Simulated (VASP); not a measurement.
# I (I4/mmm) in VASP: a series of runs, part 2 of 2

VASP 6.6.1. The steps go on from the part before.

## (3) Single point, LDA

This run uses another cell than the first one, of 44.63 Å³/atom.

Input file INCAR:

```
  ALGO = Normal
  EDIFF = 1E-6
  ENCUT = 500
  GGA_COMPAT = False
  ISIF = 2
  ISMEAR = 1
  LASPH = True
  LCHARG = False
  LREAL = False
  LWAVE = False
  NBANDS = 10
  NELM = 120
  PREC = Accurate
  SIGMA = 0.1
```

Input file KPOINTS:

```
k-points
0
Gamma
  12 12 12
```

Input file POSCAR:

```
I
1.0
   -1.6174600000      1.6174600000      4.2648100000
    1.6174600000     -1.6174600000      4.2648100000
    1.6174600000      1.6174600000     -4.2648100000
I
1
Direct
    0.0000000000      0.0000000000      0.0000000000
```

Potentials or basis: VASP PAW LDA potentials, release 64 (I).

On the command line:

```
cat potpaw_LDA.64/I/POTCAR > POTCAR
mpirun -np 1 vasp_std > vasp.out
```

OUTCAR:

```text
EDIFF = 1E-6
   ENCUT = 500
   ISIF = 2
   ISMEAR = 1
   LASPH = True
   LREAL = False
   NELM = 120
   PREC = Accurate

 ion  position               nearest neighbor table
   1  0.000  0.000  0.000-

  LATTYP: Found a body centered tetragonal cell.
 ALAT       =     3.2349200000
 C/A-ratio  =     2.6367329022

  Lattice vectors:

 A1 = (  -1.6174600000,   1.6174600000,   4.2648100000)
 A2 = (   1.6174600000,  -1.6174600000,   4.2648100000)
 A3 = (   1.6174600000,   1.6174600000,  -4.2648100000)

Analysis of symmetry for initial positions (statically):
=====================================================================
 Subroutine PRICEL returns:
 Original cell was already a primitive cell.

 Routine SETGRP: Setting up the symmetry group for a
 body centered tetragonal supercell.

 Subroutine GETGRP returns: Found 16 space group operations
 (whereof 16 operations were pure point group operations)
 out of a pool of 16 trial point group operations.

The static configuration has the point symmetry D_4h.

Analysis of symmetry for dynamics (positions and initial velocities):
=====================================================================
 Subroutine PRICEL returns:
 Original cell was already a primitive cell.

 Routine SETGRP: Setting up the symmetry group for a
 body centered tetragonal supercell.

 Subroutine GETGRP returns: Found 16 space group operations
 (whereof 16 operations were pure point group operations)
 out of a pool of 16 trial point group operations.

The dynamic configuration has the point symmetry D_4h.

 Subroutine INISYM returns: Found 16 space group operations
 (whereof 16 operations are pure point group operations),
 and found     1 'primitive' translations

----------------------------------------------------------------------------------------

[... 112 lines left out ...]
  Fermi-wavevector in a.u.,A,eV,Ry     =   0.882874  1.668389 10.605279  0.779466
  Thomas-Fermi vector in A             =   2.003564
   LORBIT       =      0    0 simple, 1 ext, 2 COOP (PROOUT), +10 PAW based schemes
   GGA     = CA    functional components
   LHFCALC =     F    Hartree Fock is set to
   AEXX    =    0.0000 exact exchange contribution
   IVDW    =     0    specifies the selected vdW correction
   LEPSILON=     F    determine dielectric tensor
   LRPA    =     F    only Hartree local field effects (RPA)
 non-spin polarized calculation
 Methfessel and Paxton  Order N= 1 SIGMA  =   0.10
  energy-cutoff  :      500.00
  volume of cell :       44.63
 maximum number of plane-waves:      1156
   NGX = 17   NGY = 17   NGZ = 17

 number of electron       6.9999999 magnetization

 Free energy of the ion-electron system (eV)
  ---------------------------------------------------
  ext. energy  EPLUGINS =         0.00000000
  ---------------------------------------------------
  free energy    TOTEN  =        -1.90176206 eV

  energy without entropy =       -1.90276081  energy(sigma->0) =       -1.90209498

 E-fermi :   2.4192     XC(G=0):  -8.1393

 val. band max:        2.3262681070   @ k =  -0.3333   0.3333   0.1667
 cond. band min:       2.5118125578   @ k =  -0.4167   0.5000   0.4167
 fundamental gap:      0.1855444507
 Fermi energy:         2.4192135270

 k-point     1 :       0.0000    0.0000    0.0000
  band No.  band energies     occupation
      1     -11.3067      2.00000
      2       0.1968      2.00000
      3       3.2778     -0.00000
      4       3.2778     -0.00000
      5       6.3757      0.00000
      6       9.8389      0.00000
      7      10.3505      0.00000
      8      14.7450      0.00000
      9      14.9394      0.00000
     10      14.9394      0.00000
[... 287 lines left out ...]
 k-point    24 :      -0.4167    0.1667    0.0000
  band No.  band energies     occupation
      1      -9.8227      2.00000
      2      -2.0774      2.00000
      3       1.0642      2.00000
      4       2.2451      2.03360
      5       7.8319      0.00000
      6       9.8043      0.00000
      7      11.0579      0.00000
      8      13.4979      0.00000
      9      14.2588      0.00000
     10      16.3599      0.00000

 [... further k-points ...]

------------------------ aborting loop because EDIFF is reached ----------------------------------------

  FORCE on cell =-STRESS in cart. coord.  units (eV):
  Direction    XX          YY          ZZ          XY          YZ          ZX
  --------------------------------------------------------------------------------------
  -------------------------------------------------------------------------------------
  Total       -0.7528386     -0.7528386     -0.3084229      0.0000000     -0.0000000      0.0000000
  in kB      -27.0262437    -27.0262437    -11.0721104      0.0000000     -0.0000000      0.0000000
  external PRESSURE =     -21.7081993 kB  Pullay stress =       0.0000000 kB

 VOLUME and BASIS-vectors are now :
 -----------------------------------------------------------------------------
  energy-cutoff  :      500.00
  volume of cell :       44.63
      direct lattice vectors                 reciprocal lattice vectors
    -1.617460000  1.617460000  4.264810000     0.000000000  0.309126655  0.117238517
     1.617460000 -1.617460000  4.264810000     0.309126655  0.000000000  0.117238517
     1.617460000  1.617460000 -4.264810000     0.309126655  0.309126655  0.000000000

 POSITION                                       TOTAL-FORCE (eV/Angst)
 -----------------------------------------------------------------------------------
      0.00000      0.00000      0.00000         0.000000      0.000000     -0.000000
 -----------------------------------------------------------------------------------
    total drift:                                0.000000      0.000000      0.000000

  FREE ENERGIE OF THE ION-ELECTRON SYSTEM (eV)
  ---------------------------------------------------
  free  energy   TOTEN  =        -1.9017620587 eV

  energy  without entropy=       -1.9027608086  energy(sigma->0) =       -1.90209498
```

stdout:

```text
POSCAR found type information on POSCAR I
 POSCAR found :  1 types and       1 ions
 scaLAPACK will be used
 LDA part: xc-table for (Slater(with rela. corr.)+CA(PZ))
 , standard interpolation
 POSCAR, INCAR and KPOINTS ok, starting setup
 FFT: planning ... GRIDC
 FFT: planning ... GRID_SOFT
 FFT: planning ... GRID
 WAVECAR not read
 entering main loop
```

Run time: 84 s. Hardware: 1 thread of Intel Xeon 8481C, shared host; peak memory 0.21 GiB.

What came out:

* Free energy: -1.9018 eV
* Pressure: -2.2 GPa
* Band gap on the k mesh: zero (an odd number of electrons rules out a gap without spin polarisation)

Stress tensor (GPa, compression positive):
```
-2.70  0.00  0.00
 0.00 -2.70  0.00
 0.00  0.00 -1.11
```

Caveat: spin-orbit coupling is left out, which moves the levels of the heavy elements; an odd number of electrons without spin polarisation forces a metal; a magnetic or distorted state may lie lower.

The gap in the log of VASP goes by the Fermi energy; the results here count the filled bands.